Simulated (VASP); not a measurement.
# MgB2 (P6/mmm) in VASP: a series of runs, part 2 of 2

VASP 6.6.1. The steps go on from the part before.

## 5. Relaxation of cell and atoms, PBE, target pressure 15 GPa, at which the enthalpy is minimised

This run uses another cell than the first one, of 9.04 Å³/atom.

INCAR

```
SYSTEM = MgB2
PREC = Accurate
ENCUT = 600
EDIFF = 1E-7
ISMEAR = 0
SIGMA = 0.1
LREAL = .FALSE.
LASPH = .TRUE.
NELM = 100
ALGO = Normal
ISIF = 3
LWAVE = .FALSE.
LCHARG = .FALSE.
GGA = PE
IBRION = 2
NSW = 80
EDIFFG = -0.003
PSTRESS = 150.0
```

KPOINTS

```
regular mesh
0
G
  24 24 20
  0 0 0
```

POSCAR

```
MgB2
1.0
    3.0254405064      0.0000000000      0.0000000000
   -1.5127202532      2.6201083362      0.0000000000
    0.0000000000      0.0000000000      3.4213109820
Mg B
1 2
Direct
    0.0000000000      0.0000000000      0.0000000000
    0.3333333333      0.6666666667      0.5000000000
    0.6666666667      0.3333333333      0.5000000000
```

Potentials or basis: VASP PAW PBE potentials, release 64 (Mg, B).

Launch:

```console
cat potpaw_PBE.64/Mg/POTCAR potpaw_PBE.64/B/POTCAR > POTCAR
mpirun -np 1 vasp_std > vasp.out
```

OUTCAR:

```text
SYSTEM = MgB2
   PREC = Accurate
   ENCUT = 600
   EDIFF = 1E-7
   ISMEAR = 0
   LREAL = .FALSE.
   LASPH = .TRUE.
   NELM = 100
   ISIF = 3
   GGA = PE
   IBRION = 2
   NSW = 80
   EDIFFG = -0.003
   PSTRESS = 150.0

 ion  position               nearest neighbor table
   1  0.000  0.000  0.000-   2 2.44   3 2.44   2 2.44   3 2.44   3 2.44   3 2.44   2 2.44   2 2.44
                             3 2.44   3 2.44   2 2.44   2 2.44
   2  0.333  0.667  0.500-   3 1.75   3 1.75   3 1.75   1 2.44   1 2.44   1 2.44   1 2.44   1 2.44
                             1 2.44
   3  0.667  0.333  0.500-   2 1.75   2 1.75   2 1.75   1 2.44   1 2.44   1 2.44   1 2.44   1 2.44
                             1 2.44

  LATTYP: Found a hexagonal cell.
 ALAT       =     3.0254405064
 C/A-ratio  =     1.1308472187

  Lattice vectors:

 A1 = (   3.0254405064,   0.0000000000,   0.0000000000)
 A2 = (  -1.5127202532,   2.6201083362,   0.0000000000)
 A3 = (   0.0000000000,   0.0000000000,   3.4213109820)

Analysis of symmetry for initial positions (statically):
=====================================================================
 Subroutine PRICEL returns:
 Original cell was already a primitive cell.

 Routine SETGRP: Setting up the symmetry group for a
 hexagonal supercell.

 Subroutine GETGRP returns: Found 24 space group operations
 (whereof 24 operations were pure point group operations)
 out of a pool of 24 trial point group operations.

The static configuration has the point symmetry D_6h.

Analysis of symmetry for dynamics (positions and initial velocities):
=====================================================================
 Subroutine PRICEL returns:
 Original cell was already a primitive cell.

 Routine SETGRP: Setting up the symmetry group for a
 hexagonal supercell.

 Subroutine GETGRP returns: Found 24 space group operations
 (whereof 24 operations were pure point group operations)
 out of a pool of 24 trial point group operations.

[... 133 lines left out ...]
 conjugate gradient relaxation of ions
 non-spin polarized calculation
 Gauss-broadening in eV      SIGMA  =   0.10
  energy-cutoff  :      600.00
  volume of cell :       27.12
 maximum number of plane-waves:       930
   NGX = 13   NGY = 13   NGZ = 13

--------------------------------------- Ionic step        1  -------------------------------------------

 number of electron       8.0000000 magnetization

 Free energy of the ion-electron system (eV)
  ---------------------------------------------------
  ext. energy  EPLUGINS =         0.00000000
  ---------------------------------------------------
  free energy    TOTEN  =       -15.27730394 eV

  energy without entropy =      -15.27388737  energy(sigma->0) =      -15.27559566

------------------------ aborting loop because EDIFF is reached ----------------------------------------

  FORCE on cell =-STRESS in cart. coord.  units (eV):
  Direction    XX          YY          ZZ          XY          YZ          ZX
  --------------------------------------------------------------------------------------
  -------------------------------------------------------------------------------------
  Total        1.6646646      1.6646646      1.6311137      0.0000000     -0.0000000     -0.0000000
  in kB       98.3415177     98.3415177     96.3594675      0.0000000     -0.0000000     -0.0000000
  external PRESSURE =     -52.3191657 kB  Pullay stress =     150.0000000 kB
[... 143 lines left out ...]
--------------------------------------- Ionic step        5  -------------------------------------------

 number of electron       8.0000000 magnetization

 Free energy of the ion-electron system (eV)
  ---------------------------------------------------
  ext. energy  EPLUGINS =         0.00000000
  ---------------------------------------------------
  free energy    TOTEN  =       -15.21969872 eV

  energy without entropy =      -15.21642780  energy(sigma->0) =      -15.21806326

 E-fermi :   5.9217     XC(G=0): -11.3011

 val. band max:        5.9161748105   @ k =   0.2500   0.2500   0.0500
 cond. band min:       5.9267035720   @ k =   0.2917   0.2083   0.0500
 fundamental gap:      0.0105287615
 Fermi energy:         5.9216887940

 k-point     1 :       0.0000    0.0000    0.0000
  band No.  band energies     occupation
      1      -7.0374      2.00000
      2       3.0138      2.00000
      3       6.2893      0.00000
      4       6.2893      0.00000
      5       8.1365      0.00000
      6      12.5034      0.00000
      7      12.5034      0.00000
      8      14.8077      0.00000
[... 243 lines left out ...]
 k-point    24 :       0.4583    0.0417    0.0000
  band No.  band energies     occupation
      1      -3.0528      2.00000
      2      -2.1135      2.00000
      3       3.4564      2.00000
      4       6.2374      0.00001
      5       9.4050      0.00000
      6      10.1017      0.00000
      7      11.9921      0.00000
      8      14.2213      0.00000

 [... further k-points ...]

------------------------ aborting loop because EDIFF is reached ----------------------------------------

  FORCE on cell =-STRESS in cart. coord.  units (eV):
  Direction    XX          YY          ZZ          XY          YZ          ZX
  --------------------------------------------------------------------------------------
  -------------------------------------------------------------------------------------
  Total        2.4707970      2.4707970      2.4701020     -0.0000000     -0.0000000      0.0000000
  in kB      150.1132398    150.1132398    150.0710134     -0.0000000     -0.0000000      0.0000000
  external PRESSURE =       0.0991643 kB  Pullay stress =     150.0000000 kB
[... 22 lines left out ...]
  energy  without entropy=      -15.2164277995  energy(sigma->0) =      -15.21806326

  enthalpy is  TOTEN    =       -12.7507655763 eV   P V=        2.4689331399

 reached required accuracy - stopping structural energy minimisation
```

OSZICAR:

```text
N       E                     dE             d eps       ncg     rms          rms(c)
DAV:   1     0.937096620126E+01    0.93710E+01   -0.43480E+03 11312   0.959E+02
DAV:   2    -0.167286353145E+02   -0.26100E+02   -0.24954E+02 15360   0.123E+02
DAV:   3    -0.170500512888E+02   -0.32142E+00   -0.31935E+00 14216   0.165E+01
[... 36 lines left out ...]
DAV:   1    -0.152197549167E+02    0.88151E-03   -0.23307E-03 15160   0.376E-01    0.286E-02
DAV:   2    -0.152197070941E+02    0.47823E-04   -0.10186E-04 14936   0.673E-02    0.114E-02
DAV:   3    -0.152196989181E+02    0.81760E-05   -0.33050E-05 13224   0.328E-02    0.217E-03
DAV:   4    -0.152196987388E+02    0.17927E-06   -0.94165E-07 12768   0.815E-03    0.578E-04
DAV:   5    -0.152196987162E+02    0.22607E-07   -0.85724E-08  9704   0.177E-03
   5 F= -.12750766E+02 E0= -.12749130E+02  d E =-.700719E-03
```

CONTCAR:

```text
MgB2
   1.00000000000000
     3.0042580930343719    0.0000000000000000   -0.0000000000000000
    -1.5021290465171859    2.6017638281145299   -0.0000000000000000
    -0.0000000000000000    0.0000000000000000    3.3738326848720952
  Mg              B
     1     2
Direct
     0.0000000000000000    1.0000000000000000    1.0000000000000000
     0.3333333332999970    0.6666666667000030    0.5000000000000000
     0.6666666667000030    0.3333333332999970    0.5000000000000000

  0.00000000E+00  0.00000000E+00  0.00000000E+00
  0.00000000E+00  0.00000000E+00  0.00000000E+00
  0.00000000E+00  0.00000000E+00  0.00000000E+00
```

Run time: 3.1 min. Hardware: 1 thread of Intel Xeon Platinum 8488C (Sapphire Rapids), shared host; peak memory 0.34 GiB.

What came out:

| Quantity | Value |
| --- | --- |
| Free energy | -15.2197 eV |
| Relaxed volume | 8.79 Å³/atom |
| Relaxed cell | a = 3.004 Å, b = 3.004 Å, c = 3.374 Å, α = 90.00°, β = 90.00°, γ = 120.00° |
| Space group after relaxing (to 0.1 Å) | P6/mmm (No. 191) |
| Energy change on relaxing (the run minimises the enthalpy) | +19.2 meV/atom |
| Ionic steps | 5 |
| Pressure after relaxing | 15.0 GPa |
| Band gap on the k mesh | zero (bands 4 and 5 overlap by 4.17 eV) |

Step by step:
| step | energy change (eV) | largest force (eV/Å) | pressure (GPa) | volume (Å³) |
| --- | --- | --- | --- | --- |
| 1 | 0.0000 | 0.0000 | 9.77 | 27.12 |
| 2 | 0.0997 | 0.0000 | 18.51 | 25.98 |
| 3 | 0.0548 | 0.0000 | 15.02 | 26.41 |
| 4 | 0.0567 | 0.0000 | 15.01 | 26.38 |
| 5 | 0.0576 | 0.0000 | 15.01 | 26.37 |

Final structure:
```
Mg B
1.0
     3.00426    0.00000    0.00000
    -1.50213    2.60176    0.00000
     0.00000    0.00000    3.37383
Mg B
1 2
Direct
  0.00000 0.00000 0.00000
  0.33333 0.66667 0.50000
  0.66667 0.33333 0.50000
```

Caveat: the cell is relaxed towards a set pressure, so the run minimises the enthalpy, not the energy.

## 6. Summary

```tsv
cell	k mesh	gap on the mesh (eV)	pressure (GPa)
relaxed to 10 GPa from a = 3.049, b = 3.049, c = 3.470 Å, angles 90.0, 90.0, 120.0°, 3 atoms	24 × 24 × 20	none	10.0
relaxed to 5 GPa from a = 3.075, b = 3.075, c = 3.524 Å, angles 90.0, 90.0, 120.0°, 3 atoms	24 × 24 × 18	none	5.0
relaxed from a = 3.080, b = 3.080, c = 3.520 Å, angles 90.0, 90.0, 120.0°, 3 atoms	24 × 24 × 18	none	0.0
relaxed to 15 GPa from a = 3.025, b = 3.025, c = 3.421 Å, angles 90.0, 90.0, 120.0°, 3 atoms	24 × 24 × 20	none	15.0
```

Alike in all rows: task relaxation of cell and atoms; level PBE; potentials or basis VASP PAW PBE potentials, release 64 (Mg, B); no spin polarisation; cutoff (eV) 600; smearing gaussian 0.1 eV.

Caveats: the cell is relaxed towards a set pressure, so the run minimises the enthalpy, not the energy (at least some runs).

Total energies depend on the potentials used, so only differences within one code and one set of settings carry meaning.
